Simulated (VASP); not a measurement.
# Ca3MgS4 (P1) in VASP: further runs, part 2 of 2

VASP 6.6.1.

**3. Relaxation of volume and atoms at fixed shape, PBEsol**

INCAR reads:

```
ALGO = Normal
EDIFF = 1E-7
EDIFFG = -0.03
ENCUT = 600
GGA = PS
IBRION = 2
ISIF = 8
ISMEAR = -1
LASPH = T
LCHARG = F
LREAL = Auto
LUSENCCL = F
LWAVE = F
NELM = 100
NSW = 100
PREC = Accurate
SIGMA = 0.05
```

KPOINTS reads:

```
Automatic mesh
0
Gamma
  1 1 1
  0.5 0.5 0.5
```

POSCAR reads:

```
Ca3MgS4
1.0
   11.0408180000      0.0000000000      0.0000000000
    0.0000000000     11.0408180000      0.0000000000
    0.0000000000      0.0000000000     11.0408180000
S Ca Mg
32 24 8
Direct
    0.2508580000      0.9979090000      0.0033260000
    0.2505750000      0.9981990000      0.5016490000
    0.2513970000      0.4968680000      0.9950060000
    0.2494870000      0.4977880000      0.4978050000
    0.7497900000      0.9992020000      0.0016620000
    0.7506850000      0.9995970000      0.4989070000
    0.7495820000      0.4962760000      0.9997470000
    0.7496050000      0.4979410000      0.4988790000
    0.9980970000      0.2525550000      0.9972960000
    0.0001790000      0.2508790000      0.4993310000
    0.9991930000      0.7513050000      0.0021220000
    0.9982220000      0.7486070000      0.5008810000
    0.5017690000      0.2454550000      0.9989730000
    0.5019900000      0.2454730000      0.4998160000
    0.5002830000      0.7505490000      0.9994120000
    0.5014470000      0.7509710000      0.4987420000
    0.0009270000      0.9996530000      0.2485620000
    0.9990040000      0.9976090000      0.7479330000
    0.9995060000      0.5010870000      0.2489340000
    0.9975720000      0.4989580000      0.7502450000
    0.5003930000      0.9995320000      0.2479270000
    0.4987230000      0.0007200000      0.7491610000
    0.4972790000      0.5030420000      0.2483070000
    0.4998650000      0.5002260000      0.7489490000
    0.2488460000      0.2496140000      0.2499050000
    0.2460950000      0.2506700000      0.7495580000
    0.2504130000      0.7513750000      0.2501720000
    0.2501320000      0.7507080000      0.7527680000
    0.7496520000      0.2482420000      0.2487540000
    0.7484000000      0.2497200000      0.7486710000
    0.7499860000      0.7477340000      0.2500710000
    0.7503610000      0.7493750000      0.7489140000
    0.9981200000      0.0005290000      0.9988250000
    0.9998130000      0.0001400000      0.5003190000
    0.0001370000      0.5024550000      0.9994150000
    0.0009080000      0.5013170000      0.4986910000
    0.4995370000      0.5010590000      0.0011160000
    0.2488070000      0.2519210000      0.0000440000
    0.2460300000      0.7503060000      0.4995310000
    0.7502800000      0.2500700000      0.9994010000
    0.7520950000      0.2484480000      0.4996080000
    0.7518060000      0.7483800000      0.0003220000
    0.7524100000      0.7490570000      0.4975830000
    0.2518840000      0.9987450000      0.2489540000
    0.2484750000      0.9976130000      0.7508420000
    0.2509170000      0.4976030000      0.7514330000
    0.7509040000      0.9995730000      0.2522900000
    0.7506220000      0.0006620000      0.7463680000
    0.7511930000      0.5024290000      0.2535490000
    0.7491840000      0.5004940000      0.7497230000
    0.9967510000      0.2494050000      0.7506280000
    0.0013740000      0.7501650000      0.2501090000
    0.0002010000      0.7453490000      0.7483790000
    0.4980460000      0.2508900000      0.2495490000
    0.5005310000      0.2484240000      0.7486100000
    0.4994900000      0.7499050000      0.2483690000
    0.4987190000      0.0033380000      0.0011070000
    0.4991910000      0.9990120000      0.5001300000
    0.5028070000      0.4980360000      0.4987880000
    0.2485430000      0.2479610000      0.4997020000
    0.2482920000      0.7467060000      0.0010270000
    0.2556190000      0.4994630000      0.2509780000
    0.0011050000      0.2486840000      0.2508240000
    0.5020090000      0.7509610000      0.7502940000
```

Potentials or basis: VASP PAW PBE potentials, release 64 (S, Ca_sv, Mg).

Started as:

```bash
> cat potpaw_PBE.64/S/POTCAR potpaw_PBE.64/Ca_sv/POTCAR potpaw_PBE.64/Mg/POTCAR > POTCAR
> mpirun -np 1 vasp_std > vasp.out
```

Wall time 17 min (1 × NVIDIA H100 80GB with 1 thread of AMD EPYC 7R13 (Zen 3), shared host); peak memory 2.1 GiB.

The run converged. Its results:

- Free energy: -333.5985 eV
- Relaxed volume: 21.10 Å³/atom
- Relaxed cell: a = 11.053 Å, b = 11.053 Å, c = 11.053 Å, α = 90.00°, β = 90.00°, γ = 90.00°
- Space group after relaxing (to 0.1 Å): P1 (No. 1)
- Energy gained by relaxing: 20.7 meV/atom
- Ionic steps: 10
- Pressure after relaxing: 0.1 GPa
- Largest force after relaxing: 0.021 eV/Å
- Band gap on the k mesh: 3.82 eV

Forces in eV/Å, atoms in the order of the input:
```
S    0.002 -0.004 -0.006
S   -0.008  0.011  0.002
S   -0.002  0.010  0.005
S   -0.002  0.000  0.001
S   -0.005  0.001  0.003
S    0.004  0.001  0.001
S    0.007 -0.002 -0.005
S   -0.004  0.006  0.000
S   -0.007 -0.009  0.006
S    0.010 -0.002 -0.003
S    0.007  0.002 -0.005
S   -0.008  0.001  0.002
S    0.013 -0.001  0.006
S   -0.007  0.012  0.007
S   -0.001 -0.003 -0.001
S   -0.004 -0.010  0.005
S   -0.010  0.002 -0.005
S    0.004  0.003  0.003
S    0.000 -0.007  0.001
S   -0.004 -0.003  0.003
S    0.004  0.001  0.005
S    0.003 -0.005  0.006
S   -0.013 -0.007  0.003
S    0.004  0.002  0.000
S   -0.002 -0.003  0.006
S    0.005  0.002 -0.001
S   -0.001 -0.003 -0.012
S    0.005  0.007 -0.004
S   -0.004 -0.004 -0.006
S    0.007  0.006  0.007
S    0.000  0.002  0.002
S   -0.004 -0.002 -0.002
Ca  -0.004 -0.003  0.005
Ca  -0.004  0.000 -0.002
Ca  -0.003 -0.004  0.000
Ca  -0.006  0.001 -0.003
Ca  -0.005 -0.005  0.006
Ca  -0.004  0.004 -0.005
Ca  -0.007  0.009 -0.001
Ca   0.012 -0.003 -0.001
Ca  -0.004  0.001  0.005
Ca   0.004  0.005 -0.004
Ca   0.013  0.002  0.003
Ca  -0.005 -0.009 -0.003
Ca   0.000  0.003 -0.010
Ca   0.001  0.008  0.015
Ca   0.001 -0.002  0.004
Ca   0.006 -0.001  0.001
Ca  -0.001  0.005  0.002
Ca   0.005  0.006 -0.003
Ca   0.000  0.000  0.003
Ca  -0.008 -0.005 -0.003
Ca   0.000 -0.001 -0.002
Ca   0.011 -0.006 -0.002
Ca   0.010  0.004  0.004
Ca   0.004 -0.008  0.013
Mg   0.001 -0.011 -0.014
Mg  -0.003  0.000 -0.003
Mg  -0.007  0.003 -0.001
Mg   0.014  0.004 -0.009
Mg   0.006  0.003  0.000
Mg  -0.004  0.003 -0.012
Mg   0.005 -0.003  0.007
Mg  -0.015 -0.005 -0.014
```

Stress tensor (GPa, compression positive):
```
-0.07 -0.01 -0.01
-0.01  0.15  0.00
-0.01  0.00  0.15
```

Step by step:
| step | energy change (eV) | largest force (eV/Å) | pressure (GPa) | volume (Å³) |
| --- | --- | --- | --- | --- |
| 1 | 0.0000 | 1.2034 | 0.61 | 1345.87 |
| 2 | -0.6836 | 0.7235 | -0.32 | 1361.47 |
| 3 | -1.0264 | 0.2664 | -1.35 | 1381.69 |
| 4 | -1.2650 | 0.1907 | 0.36 | 1344.05 |
| 5 | -1.2662 | 0.1940 | 0.25 | 1346.42 |
| 6 | -1.3021 | 0.1258 | 0.13 | 1348.93 |
| 7 | -1.3149 | 0.0679 | 0.02 | 1351.56 |
| 8 | -1.3201 | 0.0508 | -0.02 | 1352.34 |
| 9 | -1.3229 | 0.0368 | -0.07 | 1353.39 |
| 10 | -1.3240 | 0.0211 | 0.08 | 1350.39 |

Final structure:
```xyz
64
Lattice="11.0532 0.0000 0.0000 0.0000 11.0532 0.0000 0.0000 0.0000 11.0532" Properties=species:S:1:pos:R:3 pbc="T T T"
S     2.8656   10.9698    0.0092
S     2.8818    0.0706    5.5198
S     2.7802    5.5988    0.0850
S     2.8781    5.4371    5.4322
S     8.1819   11.0431   11.0492
S     8.1741   11.0523    5.5207
S     8.2715    5.5283    0.0009
S     8.1854    5.5122    5.5139
S     0.0094    2.7542    0.0768
S     0.0897    2.7545    5.4386
S     0.0853    8.2945   11.0501
S     0.0170    8.2824    5.5222
S     5.5065    2.6704   11.0474
S     5.4301    2.7290    5.5217
S     5.4335    8.3841   10.9558
S     5.5140    8.3139    5.6164
S     0.0116    0.0794    2.7616
S    11.0506   11.0465    8.2844
S     0.0886    5.4380    2.7661
S     0.0051    5.5199    8.2758
S     5.5220   11.0484    2.7727
S     5.5225   10.9570    8.2668
S     5.4470    5.5238    2.8511
S     5.5178    5.6082    8.1867
S     2.6692    2.8512    2.8383
S     2.7537    2.7608    8.2133
S     2.7656    8.1940    2.6849
S     2.8409    8.2706    8.3709
S     8.3805    2.7669    2.7653
S     8.2817    2.7559    8.2779
S     8.2923    8.2779    2.7532
S     8.2107    8.2808    8.2942
Ca    0.0166   11.0503    0.0082
Ca    0.0220    0.0152    5.5110
Ca    0.0267    5.5239    0.0193
Ca    0.0399    5.4951    5.4980
Ca    5.5020    5.5563   11.0447
Ca    2.7615    2.7586    0.0263
Ca    2.8045    8.2685    5.5270
Ca    8.2807    2.7473    0.0074
Ca    8.2639    2.7551    5.5090
Ca    8.2548    8.2968   11.0395
Ca    8.2469    8.2835    5.5351
Ca    2.7845    0.0103    2.7662
Ca    2.7997   11.0301    8.2920
Ca    2.7860    5.5259    8.2675
Ca    8.2743    0.0077    2.7595
Ca    8.2466   11.0335    8.2837
Ca    8.2893    5.5103    2.7694
Ca    8.2607    5.5299    8.2710
Ca    0.0062    2.7571    8.2694
Ca    0.0286    8.2715    2.7489
Ca    0.0153    8.2838    8.2972
Ca    5.4902    2.7569    2.7859
Ca    5.5029    2.7350    8.2585
Ca    5.5036    8.2911    2.7637
Mg    5.5045   11.0213   11.0368
Mg    5.5103   11.0429    5.5472
Mg    5.4998    5.5158    5.5218
Mg    2.7861    2.7680    5.4903
Mg    2.7976    8.2826   11.0524
Mg    2.7739    5.5058    2.7807
Mg    0.0347    2.7792    2.7768
Mg    5.5078    8.3121    8.2804
```

Levels at points of the mesh, in eV from the valence-band top:
| k point | band 222 | band 223 | band 224 | band 225 | band 226 | band 227 |
| --- | --- | --- | --- | --- | --- | --- |
| (0.50, 0.50, 0.50) | -0.02 | -0.01 | 0.00 | 3.82 | 3.90 | 3.94 |

Caveat: the k points lie up to 0.57 Å⁻¹ apart in the final cell; the PAW data sets were made with another functional, which shifts forces and pressure a little; a shifted mesh leaves out Γ, where band edges can lie. A k mesh can miss the band edges.
